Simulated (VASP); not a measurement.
Here is a VASP 6.6.1 calculation.

The input INCAR:

```
SYSTEM = BaTiO3
ALGO = Normal ; EDIFF = 1E-6
ENCUT = 520 ; GGA = PE
ISIF = 2 ; ISMEAR = 0
LASPH = .True. ; LCHARG = .False.
LREAL = .False. ; LWAVE = .False.
NBANDS = 28 ; NELM = 100
PREC = Accurate ; SIGMA = 0.02
```

KPOINTS

```
k-points
0
Gamma
  2 2 2
  0 0 0
```

POSCAR

```
BaTiO3
1.0
    3.9841000000      0.0000000000      0.0000000000
    0.0000000000      2.8370500000      2.8458000000
    0.0000000000     -2.8370500000      2.8458000000
Ba Ti O
1 1 3
Direct
    0.0000000000      0.0000000000      0.0000000000
    0.5000000000      0.5079000000      0.5079000000
    0.0000000000      0.4921000000      0.4921000000
    0.5000000000      0.5025100000      0.9937100000
    0.5000000000      0.9937100000      0.5025100000
```

Potentials or basis: VASP PAW PBE potentials, release 64 (Ba_sv, Ti_sv, O).

Run with:

```console
$ cat potpaw_PBE.64/Ba_sv/POTCAR potpaw_PBE.64/Ti_sv/POTCAR potpaw_PBE.64/O/POTCAR > POTCAR
$ mpirun -np 1 vasp_std > vasp.out
```

Question: Predict the pressure.

Answer: 6.0 GPa.

Question: Predict the band gap on the k mesh.

Answer: 1.48 eV (least direct gap 1.65 eV).

Question: Estimate the largest force.

Answer: 1.761 eV/Å.

Forces in eV/Å, atoms in the order of the input:
```
Ba   0.000  0.000  0.149
Ti   0.000  0.000  1.761
O    0.000  0.000 -0.528
O    0.000  0.256 -0.691
O    0.000 -0.256 -0.691
```

Caveat: the k points lie up to 0.79 Å⁻¹ apart; spin-orbit coupling is left out, which moves the levels of the heavy elements; forces of over 1 eV/Å act on the atoms, so gaps and moduli don't describe the material at rest. A k mesh can miss the band edges.

The PBE single point behind this (5 atoms in its input) took 7 s on one MPI rank of Intel Xeon 6975P-C (Granite Rapids). The host was shared with other jobs.
